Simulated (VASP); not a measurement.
# InP (pbe) (Imm2) in VASP: relaxation of the atoms with PBE

Aim: the relaxation of the atoms of InP (pbe) with PBE.

Everything below comes from runs of VASP 6.6.1. Logs are shortened: lines on timing, memory, paths and dates and some standing lists are left out, and cuts for length are marked.

## 1. The cell of the first run

Symmetry: Imm2, No. 44, orthorhombic system. Conventional cell: a = 4.188 Å, b = 4.256 Å, c = 6.019 Å, α = 90.00°, β = 90.00°, γ = 90.00°. In (site symmetry mm2) has 4 P at 2.59 to 2.60 Å within 3.4 Å. Within 3.4 Å of P (site symmetry mm2) lie 4 In at 2.59 to 2.60 Å.

## 2. Relaxation of the atoms, PBE (strained cell)

INCAR

```
SYSTEM = InP
  PREC = Accurate
  ENCUT = 450
  EDIFF = 1E-7
  ISMEAR = 0
  SIGMA = 0.02
  LREAL = .FALSE.
  LASPH = .TRUE.
  NELM = 120
  ALGO = Normal
  ISIF = 2
  LWAVE = .FALSE.
  LCHARG = .FALSE.
  GGA = PE
  IBRION = 2
  NSW = 60
  EDIFFG = -0.002
  GGA_COMPAT = .FALSE.
  NELMIN = 4
```

KPOINTS

```
Automatic mesh
0
G
  10 10 10
  0 0 0
```

POSCAR

```
InP
1.0
   -0.0240560801      2.9854327364      3.0094888166
    2.9854327364     -0.0240560801      3.0094888166
    2.9613766563      2.9613766563      0.0000000000
In P
1 1
Direct
   -0.0012011535     -0.0012011535      0.0012011535
    0.2512011535      0.2512011535      0.2487988465
```

Potentials or basis: VASP PAW PBE potentials, release 64 (In_d, P).

On the command line:

```bash
> cat potpaw_PBE.64/In_d/POTCAR potpaw_PBE.64/P/POTCAR > POTCAR
> mpirun -np 1 vasp_std > vasp.out
```

OUTCAR:

```text
SYSTEM = InP
   PREC = Accurate
   ENCUT = 450
   EDIFF = 1E-7
   ISMEAR = 0
   LREAL = .FALSE.
   LASPH = .TRUE.
   NELM = 120
   ISIF = 2
   GGA = PE
   IBRION = 2
   NSW = 60
   EDIFFG = -0.002
   NELMIN = 4

 ion  position               nearest neighbor table
   1  0.999  0.999  0.001-   2 2.59   2 2.59   2 2.60   2 2.60
   2  0.251  0.251  0.249-   1 2.59   1 2.59   1 2.60   1 2.60

  LATTYP: Found a body centered orthorhombic cell.
 ALAT       =     4.1880190306
 B/A-ratio  =     1.0162465521
 C/A-ratio  =     1.4371896568

  Lattice vectors:

 A1 = (   0.0240560801,  -2.9854327364,  -3.0094888166)
 A2 = (  -0.0240560801,   2.9854327364,  -3.0094888166)
 A3 = (   2.9854327364,  -0.0240560801,   3.0094888166)

Analysis of symmetry for initial positions (statically):
=====================================================================
 Subroutine PRICEL returns:
 Original cell was already a primitive cell.

 Routine SETGRP: Setting up the symmetry group for a
 body centered orthorhombic supercell.

 Subroutine GETGRP returns: Found  4 space group operations
 (whereof  4 operations were pure point group operations)
 out of a pool of  8 trial point group operations.

The static configuration has the point symmetry C_2v.

Analysis of symmetry for dynamics (positions and initial velocities):
=====================================================================
 Subroutine PRICEL returns:
 Original cell was already a primitive cell.

 Routine SETGRP: Setting up the symmetry group for a
 body centered orthorhombic supercell.

 Subroutine GETGRP returns: Found  4 space group operations
 (whereof  4 operations were pure point group operations)
 out of a pool of  8 trial point group operations.

The dynamic configuration has the point symmetry C_2v.

 Subroutine INISYM returns: Found  4 space group operations
 (whereof  4 operations are pure point group operations),
 and found     1 'primitive' translations

----------------------------------------------------------------------------------------

                                     Primitive cell

  volume of cell :      53.6425

  direct lattice vectors                    reciprocal lattice vectors
    -0.024056080  2.985432736  3.009488817    -0.166141172  0.166141172  0.166141172
     2.985432736 -0.024056080  3.009488817     0.166141172 -0.166141172  0.166141172
     2.961376656  2.961376656  0.000000000     0.168840394  0.168840394 -0.166141172

  length of vectors
     4.239152068  4.239152068  4.188019031     0.287764952  0.287764952  0.290890093

  position of ions in fractional coordinates (direct lattice)
     0.998798847  0.998798847  0.001201153
     0.251201153  0.251201153  0.248798847

  ion indices of the primitive-cell ions
   primitive index   ion index
                 1           1
                 2           2

----------------------------------------------------------------------------------------

 KPOINTS: Automatic mesh

Automatic generation of k-mesh.
 Grid dimensions read from file:
 generate k-points for:   10   10   10

 Generating k-lattice:

  Cartesian coordinates                     Fractional coordinates (reciprocal lattice)
    -0.016614117  0.016614117  0.016614117     0.100000000  0.000000000  0.000000000
     0.016614117 -0.016614117  0.016614117     0.000000000  0.100000000  0.000000000
     0.016884039  0.016884039 -0.016614117     0.000000000  0.000000000  0.100000000

  Length of vectors
     0.028776495  0.028776495  0.029089009

  Shift w.r.t. Gamma in fractional coordinates (k-lattice)
     0.000000000  0.000000000  0.000000000

 Subroutine IBZKPT returns following result:
 ===========================================

 Found    171 irreducible k-points:

 Following reciprocal coordinates:
            Coordinates               Weight
  0.000000  0.000000  0.000000      1.000000
  0.100000  0.000000  0.000000      4.000000
  0.200000  0.000000  0.000000      4.000000
  0.300000  0.000000  0.000000      4.000000
  0.400000  0.000000  0.000000      4.000000
  0.500000  0.000000  0.000000      2.000000
[... 16 lines left out ...]
  0.300000  0.300000  0.000000      2.000000
  0.400000  0.300000  0.000000      4.000000
 [... further k-points ...]
   k-points           NKPTS =    171   k-points in BZ     NKDIM =    171   number of bands    NBANDS=     13
   number of dos      NEDOS =    301   number of ions     NIONS =      2
   total plane-waves  NPLWV =  27000
   dimension x,y,z NGX =    30 NGY =   30 NGZ =   30
   dimension x,y,z NGXF=    60 NGYF=   60 NGZF=   60
   ions per type =               1   1
   NGX,Y,Z   is equivalent  to a cutoff of  11.77, 11.77, 11.91 a.u.
   NGXF,Y,Z  is equivalent  to a cutoff of  23.53, 23.53, 23.82 a.u.
 SYSTEM =  InP
   PREC   = accura    normal or accurate (medium, high low for compatibility)
   ISTART =      0    job   : 0-new  1-cont  2-samecut
   ICHARG =      2    charge: 1-file 2-atom 10-const
   ISPIN  =      1    spin polarized calculation?
   LNONCOLLINEAR =      F non collinear calculations
   LSORBIT =      F    spin-orbit coupling
   LASPH  =      T    aspherical Exc in radial PAW
   ENCUT  =  450.0 eV  33.07 Ry    5.75 a.u.   7.33  7.33  7.24*2*pi/ulx,y,z
   NELM   =    120;   NELMIN=  4; NELMDL= -5     # of ELM steps
   EDIFF  = 0.1E-06   stopping-criterion for ELM
   LREAL  =      F    real-space projection
   EDIFFG = -.2E-02   stopping-criterion for IOM
   NSW    =     60    number of steps for IOM
   IBRION =      2    ionic relax: 0-MD 1-quasi-New 2-CG
   NFREE  =      1    steps in history (QN), initial steepest desc. (CG)
   ISIF   =      2    stress and relaxation
   ISYM   =      2    0-nonsym 1-usesym 2-fastsym
   POTIM  = 0.5000    time-step for ionic-motion
   TEBEG  =    0.0;   TEEND  =   0.0 temperature during run
   PSTRESS=    0.0 pullay stress
   NELECT =      18.0000    total number of electrons
   NUPDOWN=      -1.0000    fix difference up-down
   EMIN   =  10.00;   EMAX   =-10.00  energy-range for DOS
   EFERMI =   0.00;   METHOD = LEGACY
   ISMEAR =     0;   SIGMA  =   0.02  broadening in eV -4-tet -1-fermi 0-gaus
   EFERMI_NEDOS =   21; number of points for ismear=-14 and -15
   IALGO  =     38    algorithm
   IMIX   =      4    mixing-type and parameters
     AMIX     =   0.40;   BMIX     =  1.00
     AMIX_MAG =   1.60;   BMIX_MAG =  1.00
  volume/ion in A,a.u.               =      26.82       181.00
  Fermi-wavevector in a.u.,A,eV,Ry     =   1.137617  2.149784 17.608276  1.294172
  Thomas-Fermi vector in A             =   2.274322
   LORBIT       =      0    0 simple, 1 ext, 2 COOP (PROOUT), +10 PAW based schemes
   GGA     = PE    functional components
   LHFCALC =     F    Hartree Fock is set to
   AEXX    =    0.0000 exact exchange contribution
   IVDW    =     0    specifies the selected vdW correction
   LEPSILON=     F    determine dielectric tensor
   LRPA    =     F    only Hartree local field effects (RPA)
 conjugate gradient relaxation of ions
 non-spin polarized calculation
 Gauss-broadening in eV      SIGMA  =   0.02
  energy-cutoff  :      450.00
  volume of cell :       53.64
 maximum number of plane-waves:      1195
 NGX is ok and might be reduce to    30
   NGX = 15   NGY = 15   NGZ = 15

 number of electron      17.9999992 magnetization

 Free energy of the ion-electron system (eV)
  ---------------------------------------------------
  ext. energy  EPLUGINS =         0.00000000
  ---------------------------------------------------
  free energy    TOTEN  =        -8.40445035 eV

  energy without entropy =       -8.40445035  energy(sigma->0) =       -8.40445035

 E-fermi :   4.6514     XC(G=0):  -9.0038

 val. band max:        4.5759404609   @ k =   0.0000   0.0000   0.0000
 cond. band min:       4.8783751940   @ k =   0.0000   0.0000   0.0000
 fundamental gap:      0.3024347331
 Fermi energy:         4.6514212135

 k-point     1 :       0.0000    0.0000    0.0000
  band No.  band energies     occupation
      1      -9.5597      2.00000
      2      -9.5570      2.00000
      3      -9.5554      2.00000
      4      -9.4355      2.00000
      5      -9.4341      2.00000
      6      -6.5834      2.00000
      7       4.4832      2.00000
      8       4.4891      2.00000
      9       4.5759      2.00000
     10       4.8784      0.00000
     11       8.5180      0.00000
     12       8.6180      0.00000
     13       8.6837      0.00000

 k-point     2 :       0.1000    0.0000    0.0000
  band No.  band energies     occupation
      1      -9.5662      2.00000
      2      -9.5541      2.00000
      3      -9.5531      2.00000
      4      -9.4354      2.00000
      5      -9.4341      2.00000
      6      -6.4813      2.00000
      7       3.2844      2.00000
      8       4.3788      2.00000
      9       4.4681      2.00000
     10       5.7654      0.00000
     11       8.5938      0.00000
     12       8.7604      0.00000
     13       8.8509      0.00000

 k-point     3 :       0.2000    0.0000    0.0000
  band No.  band energies     occupation
      1      -9.5889      2.00000
      2      -9.5451      2.00000
      3      -9.5439      2.00000
      4      -9.4344      2.00000
      5      -9.4331      2.00000
      6      -6.1886      2.00000
      7       1.8465      2.00000
      8       4.1276      2.00000
      9       4.2200      2.00000
     10       6.1759      0.00000
     11       9.1035      0.00000
     12       9.1400      0.00000
     13       9.1940      0.00000

 k-point     4 :       0.3000    0.0000    0.0000
  band No.  band energies     occupation
      1      -9.6161      2.00000
      2      -9.5356      2.00000
      3      -9.5343      2.00000
      4      -9.4313      2.00000
      5      -9.4301      2.00000
      6      -5.7543      2.00000
      7       0.5173      2.00000
      8       3.8661      2.00000
      9       3.9610      2.00000
     10       6.1110      0.00000
     11       9.3244      0.00000
     12       9.4052      0.00000
     13      10.1821      0.00000

 k-point     5 :       0.4000    0.0000    0.0000
  band No.  band energies     occupation
      1      -9.6375      2.00000
      2      -9.5296      2.00000
      3      -9.5282      2.00000
      4      -9.4270      2.00000
      5      -9.4258      2.00000
      6      -5.3018      2.00000
      7      -0.4994      2.00000
      8       3.6816      2.00000
      9       3.7780      2.00000
     10       5.9779      0.00000
     11       9.3375      0.00000
     12       9.4169      0.00000
     13      11.1463      0.00000
[... 257 lines left out ...]
 k-point    22 :      -0.2000    0.2000    0.0000
  band No.  band energies     occupation
      1      -9.6240      2.00000
      2      -9.5282      2.00000
      3      -9.5280      2.00000
      4      -9.4384      2.00000
      5      -9.4278      2.00000
      6      -5.6073      2.00000
      7       0.6015      2.00000
      8       2.4893      2.00000
      9       3.9963      2.00000
     10       7.2919      0.00000
     11       9.2642      0.00000
     12       9.6207      0.00000
     13       9.6477      0.00000

 k-point    23 :       0.3000    0.3000    0.0000
  band No.  band energies     occupation
      1      -9.6605      2.00000
      2      -9.5048      2.00000
      3      -9.5008      2.00000
      4      -9.4573      2.00000
      5      -9.4177      2.00000
      6      -5.4661      2.00000
      7       0.5608      2.00000
      8       2.9080      2.00000
      9       3.0518      2.00000
     10       6.8030      0.00000
     11       7.4431      0.00000
     12      11.3897      0.00000
     13      11.4430      0.00000

 k-point    24 :       0.4000    0.3000    0.0000
  band No.  band energies     occupation
      1      -9.6759      2.00000
      2      -9.4951      2.00000
      3      -9.4935      2.00000
      4      -9.4598      2.00000
      5      -9.4149      2.00000
      6      -5.1000      2.00000
      7      -0.0941      2.00000
      8       2.4887      2.00000
      9       2.8700      2.00000
     10       6.9102      0.00000
     11       7.4431      0.00000
     12      11.1663      0.00000
     13      11.8431      0.00000

 [... further k-points ...]
[... 5 lines left out ...]
  --------------------------------------------------------------------------------------
  -------------------------------------------------------------------------------------
  Total       -0.2293928     -0.2293928     -0.3446300      0.2230517      0.0000000      0.0000000
  in kB       -6.8514299     -6.8514299    -10.2932975      6.6620353      0.0000000      0.0000000
  external PRESSURE =      -7.9987191 kB  Pullay stress =       0.0000000 kB

 VOLUME and BASIS-vectors are now :
 -----------------------------------------------------------------------------
  energy-cutoff  :      450.00
  volume of cell :       53.64
      direct lattice vectors                 reciprocal lattice vectors
    -0.024056080  2.985432736  3.009488817    -0.166141172  0.166141172  0.166141172
     2.985432736 -0.024056080  3.009488817     0.166141172 -0.166141172  0.166141172
     2.961376656  2.961376656  0.000000000     0.168840394  0.168840394 -0.166141172

 POSITION                                       TOTAL-FORCE (eV/Angst)
 -----------------------------------------------------------------------------------
      2.96138      2.96138      6.01175         0.000000      0.000000     -0.000611
      1.48069      1.48069      1.51197         0.000000      0.000000      0.000611
 -----------------------------------------------------------------------------------
    total drift:                               -0.000001     -0.000001     -0.000159

  FREE ENERGIE OF THE ION-ELECTRON SYSTEM (eV)
  ---------------------------------------------------
  free  energy   TOTEN  =        -8.4044503541 eV

  energy  without entropy=       -8.4044503541  energy(sigma->0) =       -8.40445035

 reached required accuracy - stopping structural energy minimisation
```

Wall time 3.8 min (1 thread of Intel Xeon 8259CL, shared host); peak memory 0.25 GiB.

Results:

- Free energy: -8.4045 eV
- Pressure after relaxing: -0.8 GPa
- Band gap on the k mesh: 0.30 eV, direct

Stress tensor (GPa, compression positive):
```
-0.69  0.67  0.00
 0.67 -0.69  0.00
 0.00  0.00 -1.03
```

Final structure:
```
CELL_PARAMETERS angstrom
-0.02406 2.98543 3.00949
2.98543 -0.02406 3.00949
2.96138 2.96138 0.00000
ATOMIC_POSITIONS crystal
In 0.99880 0.99880 0.00120
P 0.25120 0.25120 0.24880
```

Caveat: the cell differs from its parent crystal (strained cell); the relaxation stopped at its first step, so nothing moved; spin-orbit coupling is left out, which moves the levels of the heavy elements.
